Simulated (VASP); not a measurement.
HoSe:

```
Ho Se
1.0
     0.00000    3.14780    3.14780
     3.14780    0.00000    3.14780
     3.14780    3.14780    0.00000
Ho Se
1 1
Direct
  0.00000 0.00000 0.00000
  0.25000 0.25000 0.25000
```

Base run:

```yaml
Program: VASP 6.6.1
Functional: LDA
Potentials_or_basis: VASP PAW PBE potentials, release 64 (Ho, Se)
Cutoff: 600 eV
k_mesh: 5 × 5 × 5
Occupations: gaussian, width 0.05 eV
Spin: collinear spin, ferromagnetic start
Starting_moments: "[3.97, -0.01] μB"
Fixed_moment: 4 μB
Hubbard_terms: Ho f U = 2.0 eV, J = 0.7 eV
```

Its results: pressure 1.3 GPa; site moments Ho +3.61; Se -0.01 μB.

**Question.** The run is repeated on the same cell with these changes: fixed moment from 4 μB to 3 μB; moments at the start from [3.97, -0.01] to [3.47, -0.02]. What comes out?

**Answer.** Pressure 1.8 GPa; site moments Ho +3.31; Se -0.02 μB.

Caveats: the magnetic or orbital state may not be the lowest; the PAW data sets were made with another functional, which shifts forces and pressure a little; the total moment is fixed, so each spin has its own Fermi level and the state may be an excited one.

Run times: of two timed runs behind this (LDA+U single point; inputs of 2 atoms), the shorter needed 52 s of wall time and the longer 53 s, on one MPI rank of Intel Xeon (Emerald Rapids) or Intel Xeon 8481C. Launch command: `mpirun -np 1 vasp_std > vasp.out`. The hosts were shared with other jobs.
